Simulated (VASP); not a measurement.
# ZrAl14 in VASP: single point with PBE

Aim: the single point of ZrAl14 with PBE.

All numbers are computed with VASP 6.6.1; they aren't measurements. Logs are shortened: lines on timing, memory, paths and dates and some standing lists are left out, and cuts for length are marked.

## Step 1: The cell of the first run

The cell holds a slab with vacuum, 15 atoms: a = 4.949 Å, b = 4.949 Å, c = 21.332 Å, α = 90.00°, β = 90.00°, γ = 120.00°.

## Step 2: Single point, PBE

INCAR

```
SYSTEM = ZrAl14
PREC     = Accurate       ! precision mode
ENCUT    = 400            ! plane-wave cutoff, eV
EDIFF    = 1E-6           ! SCF threshold, eV
ISMEAR   = 1              ! smearing method
SIGMA    = 0.1            ! smearing width, eV
LREAL    = .FALSE.        ! projectors in reciprocal space
LASPH    = .TRUE.         ! aspherical terms in the spheres
NELM     = 120            ! most SCF steps
ALGO     = Normal         ! electronic algorithm
ISIF     = 2              ! what is computed and relaxed
LWAVE    = .FALSE.        ! write WAVECAR
LCHARG   = .FALSE.        ! write CHGCAR
LDIPOL   = .TRUE.       
IDIPOL   = 3            
DIPOL    = 0.5 0.5 0.500
GGA      = PE             ! functional
NBANDS   = 40             ! bands
GGA_COMPAT= .FALSE.      
NELMDL   = -8
```

KPOINTS

```
Automatic mesh
0
G
  6 6 1
  0 0 0
```

POSCAR

```
ZrAl14
1.0
    4.2859218586      2.4744781388      0.0000000000
   -4.2859218586      2.4744781388      0.0000000000
    0.0000000000      0.0000000000     21.3318491343
Al Zr
14 1
Direct
    0.0000000000      0.0000000000      0.2809719780
    0.3333333333      0.6666666667      0.2844148432
    0.6666666667      0.3333333333      0.2844148432
    0.3301175156      1.0000000000      0.3923583161
    0.6698824844      0.6698824844      0.3923583161
    0.0000000000      0.3301175156      0.3923583161
    0.6707792185      1.0000000000      0.4996461685
    0.0000000000      0.6707792185      0.4996461685
    0.3292207815      0.3292207815      0.4996461685
    0.3333333333      0.6666666667      0.6042414898
    0.6666666667      0.3333333333      0.6042414898
    0.3886372722      1.0000000000      0.7167678354
    0.6113627278      0.6113627278      0.7167678354
    0.0000000000      0.3886372722      0.7167678354
    0.0000000000      0.0000000000      0.6153842593
```

Potentials or basis: VASP PAW PBE potentials, release 64 (Al, Zr_sv).

Command:

```bash
$ cat potpaw_PBE.64/Al/POTCAR potpaw_PBE.64/Zr_sv/POTCAR > POTCAR
$ mpirun -np 1 vasp_std > vasp.out
```

OUTCAR:

```text
SYSTEM = ZrAl14
   PREC = Accurate
   ENCUT = 400
   EDIFF = 1E-6
   ISMEAR = 1
   LREAL = .FALSE.
   LASPH = .TRUE.
   NELM = 120
   ISIF = 2
   GGA = PE
   NELMDL = -8

 ion  position               nearest neighbor table
   1  0.000  0.000  0.281-   2 2.86   3 2.86   3 2.86   2 2.86   3 2.86   2 2.86   4 2.88   6 2.88
                             5 2.88
   2  0.333  0.667  0.284-   4 2.84   6 2.84   5 2.84   3 2.86   3 2.86   3 2.86   1 2.86   1 2.86
                             1 2.86
   3  0.667  0.333  0.284-   6 2.84   4 2.84   5 2.84   2 2.86   2 2.86   2 2.86   1 2.86   1 2.86
                             1 2.86
   4  0.330  0.000  0.392-   9 2.81   8 2.81   6 2.83   5 2.83   2 2.84   3 2.84   7 2.84   5 2.87
                             6 2.87   6 2.87   5 2.87   1 2.88
   5  0.670  0.670  0.392-   7 2.81   8 2.81   4 2.83   6 2.83   2 2.84   3 2.84   9 2.84   6 2.87
                             4 2.87   4 2.87   6 2.87   1 2.88
   6  0.000  0.330  0.392-   9 2.81   7 2.81   4 2.83   5 2.83   3 2.84   2 2.84   8 2.84   5 2.87
                             4 2.87   4 2.87   5 2.87   1 2.88
   7  0.671  0.000  0.500-  11 2.78  10 2.78   5 2.81   6 2.81   8 2.82   9 2.82   4 2.84   9 2.88
                             8 2.88   8 2.88   9 2.88  15 2.96
   8  0.000  0.671  0.500-  10 2.78  11 2.78   5 2.81   4 2.81   7 2.82   9 2.82   6 2.84   9 2.88
                             7 2.88   7 2.88   9 2.88  15 2.96
   9  0.329  0.329  0.500-  10 2.78  11 2.78   4 2.81   6 2.81   8 2.82   7 2.82   5 2.84   7 2.88
                             8 2.88   7 2.88   8 2.88  15 2.96
  10  0.333  0.667  0.604-   8 2.78   7 2.78   9 2.78  12 2.85  14 2.85  13 2.85  11 2.86  11 2.86
                            11 2.86  15 2.87  15 2.87  15 2.87
  11  0.667  0.333  0.604-   7 2.78   8 2.78   9 2.78  14 2.85  12 2.85  13 2.85  10 2.86  10 2.86
                            10 2.86  15 2.87  15 2.87  15 2.87
  12  0.389  0.000  0.717-  13 2.65  13 2.65  14 2.65  14 2.65  10 2.85  11 2.85  15 2.89  14 3.33
                            13 3.33
  13  0.611  0.611  0.717-  12 2.65  14 2.65  12 2.65  14 2.65  10 2.85  11 2.85  15 2.89  14 3.33
                            12 3.33
  14  0.000  0.389  0.717-  13 2.65  13 2.65  12 2.65  12 2.65  11 2.85  10 2.85  15 2.89  12 3.33
                            13 3.33
  15  0.000  0.000  0.615-  10 2.87  11 2.87  11 2.87  10 2.87  11 2.87  10 2.87  12 2.89  14 2.89
                            13 2.89   8 2.96   7 2.96   9 2.96

  LATTYP: Found a hexagonal cell.
 ALAT       =     4.9489562776
 C/A-ratio  =     4.3103733268

  Lattice vectors:

 A1 = (   4.2859218586,   2.4744781388,   0.0000000000)
 A2 = (  -4.2859218586,   2.4744781388,   0.0000000000)
 A3 = (   0.0000000000,   0.0000000000,  21.3318491343)

Analysis of symmetry for initial positions (statically):
=====================================================================
 Subroutine PRICEL returns:
 Original cell was already a primitive cell.

 Routine SETGRP: Setting up the symmetry group for a
 hexagonal supercell.

 Subroutine GETGRP returns: Found  6 space group operations
 (whereof  6 operations were pure point group operations)
 out of a pool of 24 trial point group operations.

The static configuration has the point symmetry C_3v.

Analysis of symmetry for dynamics (positions and initial velocities):
=====================================================================
 Subroutine PRICEL returns:
 Original cell was already a primitive cell.

 Routine SETGRP: Setting up the symmetry group for a
 hexagonal supercell.

 Subroutine GETGRP returns: Found  6 space group operations
 (whereof  6 operations were pure point group operations)
 out of a pool of 24 trial point group operations.

The dynamic configuration has the point symmetry C_3v.

 Subroutine INISYM returns: Found  6 space group operations
 (whereof  6 operations are pure point group operations),
 and found     1 'primitive' translations

----------------------------------------------------------------------------------------

                                     Primitive cell

  volume of cell :     452.4664

  direct lattice vectors                    reciprocal lattice vectors
     4.285921859  2.474478139  0.000000000     0.116661016  0.202062808  0.000000000
    -4.285921859  2.474478139  0.000000000    -0.116661016  0.202062808  0.000000000
     0.000000000  0.000000000 21.331849134     0.000000000  0.000000000  0.046878261

  length of vectors
     4.948956278  4.948956278 21.331849134     0.233322033  0.233322033  0.046878261

  position of ions in fractional coordinates (direct lattice)
     0.000000000  0.000000000  0.280971978
[... 64 lines left out ...]
  0.500000 -0.000000  0.000000      3.000000
  0.166667  0.166667  0.000000      6.000000
  0.333333  0.166667  0.000000     12.000000
  0.333333  0.333333  0.000000      2.000000
   k-points           NKPTS =      7   k-points in BZ     NKDIM =      7   number of bands    NBANDS=     40
   number of dos      NEDOS =    301   number of ions     NIONS =     15
   total plane-waves  NPLWV = 143360
   dimension x,y,z NGX =    32 NGY =   32 NGZ =  140
   dimension x,y,z NGXF=    64 NGYF=   64 NGZF=  280
   ions per type =              14   1
   NGX,Y,Z   is equivalent  to a cutoff of  10.75, 10.75, 10.91 a.u.
   NGXF,Y,Z  is equivalent  to a cutoff of  21.50, 21.50, 21.82 a.u.
 SYSTEM =  ZrAl14
   PREC   = accura    normal or accurate (medium, high low for compatibility)
   ISTART =      0    job   : 0-new  1-cont  2-samecut
   ICHARG =      2    charge: 1-file 2-atom 10-const
   ISPIN  =      1    spin polarized calculation?
   LNONCOLLINEAR =      F non collinear calculations
   LSORBIT =      F    spin-orbit coupling
   LASPH  =      T    aspherical Exc in radial PAW
   ENCUT  =  400.0 eV  29.40 Ry    5.42 a.u.   8.07  8.07 34.79*2*pi/ulx,y,z
   NELM   =    120;   NELMIN=  2; NELMDL= -8     # of ELM steps
   EDIFF  = 0.1E-05   stopping-criterion for ELM
   LREAL  =      F    real-space projection
   EDIFFG = 0.1E-04   stopping-criterion for IOM
   NSW    =      0    number of steps for IOM
   IBRION =     -1    ionic relax: 0-MD 1-quasi-New 2-CG
   NFREE  =      0    steps in history (QN), initial steepest desc. (CG)
   ISIF   =      2    stress and relaxation
   ISYM   =      2    0-nonsym 1-usesym 2-fastsym
   POTIM  = 0.5000    time-step for ionic-motion
   TEBEG  =    0.0;   TEEND  =   0.0 temperature during run
   PSTRESS=    0.0 pullay stress
   NELECT =      54.0000    total number of electrons
   NUPDOWN=      -1.0000    fix difference up-down
   EMIN   =  10.00;   EMAX   =-10.00  energy-range for DOS
   EFERMI =   0.00;   METHOD = LEGACY
   ISMEAR =     1;   SIGMA  =   0.10  broadening in eV -4-tet -1-fermi 0-gaus
   EFERMI_NEDOS =   21; number of points for ismear=-14 and -15
   IALGO  =     38    algorithm
   IMIX   =      4    mixing-type and parameters
     AMIX     =   0.40;   BMIX     =  1.00
     AMIX_MAG =   1.60;   BMIX_MAG =  1.00
  volume/ion in A,a.u.               =      30.16       203.56
  Fermi-wavevector in a.u.,A,eV,Ry     =   0.806017  1.523150  8.839197  0.649663
  Thomas-Fermi vector in A             =   1.914370
   LORBIT       =      0    0 simple, 1 ext, 2 COOP (PROOUT), +10 PAW based schemes
   GGA     = PE    functional components
   LHFCALC =     F    Hartree Fock is set to
   AEXX    =    0.0000 exact exchange contribution
   IVDW    =     0    specifies the selected vdW correction
   LEPSILON=     F    determine dielectric tensor
   LRPA    =     F    only Hartree local field effects (RPA)
 non-spin polarized calculation
 Methfessel and Paxton  Order N= 1 SIGMA  =   0.10
  energy-cutoff  :      400.00
  volume of cell :      452.47
 maximum number of plane-waves:      8248
   NGX = 17   NGY = 17   NGZ = 69

 dipolmoment           0.000000      0.000000      0.015727 electrons x Angstroem

 number of electron      54.0000000 magnetization

 dipolmoment           0.000000      0.000000     -0.011015 electrons x Angstroem

 Free energy of the ion-electron system (eV)
  ---------------------------------------------------
  ext. energy  EPLUGINS =         0.00000000
  ---------------------------------------------------
  free energy    TOTEN  =       -59.46428043 eV

  energy without entropy =      -59.45871608  energy(sigma->0) =      -59.46242565

 E-fermi :   2.7664     XC(G=0):  -6.4999

 val. band max:        2.7543589059   @ k =   0.1667   0.0000   0.0000
 cond. band min:       2.8654378852   @ k =   0.1667   0.0000   0.0000
 fundamental gap:      0.1110789793
 Fermi energy:         2.7663607940

 k-point     1 :       0.0000    0.0000    0.0000
  band No.  band energies     occupation
      1     -45.3839      2.00000
      2     -23.6165      2.00000
      3     -23.4964      2.00000
      4     -23.4964      2.00000
      5      -7.9562      2.00000
      6      -7.0536      2.00000
[... 283 lines left out ...]
     38       6.0251      0.00000
     39       6.0251      0.00000
 [bands above 39 left out]

------------------------ aborting loop because EDIFF is reached ----------------------------------------

 vacuum level on the upper side and lower side of the slab       (xc-potential included)        -0.406        -0.285

  FORCE on cell =-STRESS in cart. coord.  units (eV):
  Direction    XX          YY          ZZ          XY          YZ          ZX
  --------------------------------------------------------------------------------------
  -------------------------------------------------------------------------------------
  Total        4.4237250      4.4237250      0.0504188      0.0000000      0.0000000      0.0000000
  in kB       15.6643482     15.6643482      0.1785324      0.0000000      0.0000000      0.0000000
  external PRESSURE =      10.5024096 kB  Pullay stress =       0.0000000 kB

 VOLUME and BASIS-vectors are now :
 -----------------------------------------------------------------------------
  energy-cutoff  :      400.00
  volume of cell :      452.47
      direct lattice vectors                 reciprocal lattice vectors
     4.285921859  2.474478139  0.000000000     0.116661016  0.202062808  0.000000000
    -4.285921859  2.474478139  0.000000000    -0.116661016  0.202062808  0.000000000
     0.000000000  0.000000000 21.331849134     0.000000000  0.000000000  0.046878261

 POSITION                                       TOTAL-FORCE (eV/Angst)
 -----------------------------------------------------------------------------------
      0.00000      0.00000      5.99365         0.000000      0.000000      0.002597
     -1.42864      2.47448      6.06709         0.000000      0.000000      0.014061
      1.42864      2.47448      6.06709         0.000000      0.000000      0.014061
      1.41486      0.81687      8.36973         0.013390      0.007730     -0.020170
      0.00000      3.31522      8.36973         0.000000     -0.015461     -0.020170
     -1.41486      0.81687      8.36973        -0.013390      0.007730     -0.020170
      2.87491      1.65983     10.65838        -0.001716     -0.000991      0.004818
     -2.87491      1.65983     10.65838         0.001716     -0.000991      0.004818
      0.00000      1.62930     10.65838         0.000000      0.001982      0.004818
     -1.42864      2.47448     12.88959         0.000000      0.000000     -0.008079
      1.42864      2.47448     12.88959         0.000000      0.000000     -0.008079
      1.66567      0.96167     15.28998        -0.005324     -0.003074      0.013572
      0.00000      3.02561     15.28998         0.000000      0.006148      0.013572
     -1.66567      0.96167     15.28998         0.005324     -0.003074      0.013572
      0.00000      0.00000     13.12728         0.000000      0.000000     -0.009221
 -----------------------------------------------------------------------------------
    total drift:                                0.000000      0.000000      0.000291

  FREE ENERGIE OF THE ION-ELECTRON SYSTEM (eV)
  ---------------------------------------------------
  free  energy   TOTEN  =       -59.4642804340 eV

  energy  without entropy=      -59.4587160750  energy(sigma->0) =      -59.46242565

 vacuum level on the upper side and lower side of the slab         6.364         6.489
```

Run time: 2.7 min. Hardware: 1 thread of Intel Xeon (Emerald Rapids), shared host; peak memory 0.38 GiB.

Results:

```yaml
Free_energy: -59.4643 eV
Largest_force: 0.025 eV/Å
Band_gap_on_the_k_mesh: zero (bands 27 and 28 overlap by 1.23 eV)
```

Forces in eV/Å, atoms in the order of the input:
```
Al   0.000  0.000  0.003
Al   0.000  0.000  0.014
Al   0.000  0.000  0.014
Al   0.013  0.008 -0.020
Al   0.000 -0.015 -0.020
Al  -0.013  0.008 -0.020
Al  -0.002 -0.001  0.005
Al   0.002 -0.001  0.005
Al   0.000  0.002  0.005
Al   0.000  0.000 -0.008
Al   0.000  0.000 -0.008
Al  -0.005 -0.003  0.014
Al   0.000  0.006  0.014
Al   0.005 -0.003  0.014
Zr   0.000  0.000 -0.009
```

Levels at points of the mesh, in eV from the Fermi level:
| k point | band 25 | band 26 | band 27 | band 28 | band 29 | band 30 |
| --- | --- | --- | --- | --- | --- | --- |
| (0.00, 0.00, 0.00) | -1.55 | -1.05 | -1.05 | -0.73 | -0.22 | -0.14 |
| (0.50, 0.00, 0.00) | -0.25 | -0.09 | 0.50 | 0.51 | 0.76 | 1.27 |

The gap in the log of VASP goes by the Fermi energy; the results here count the filled bands.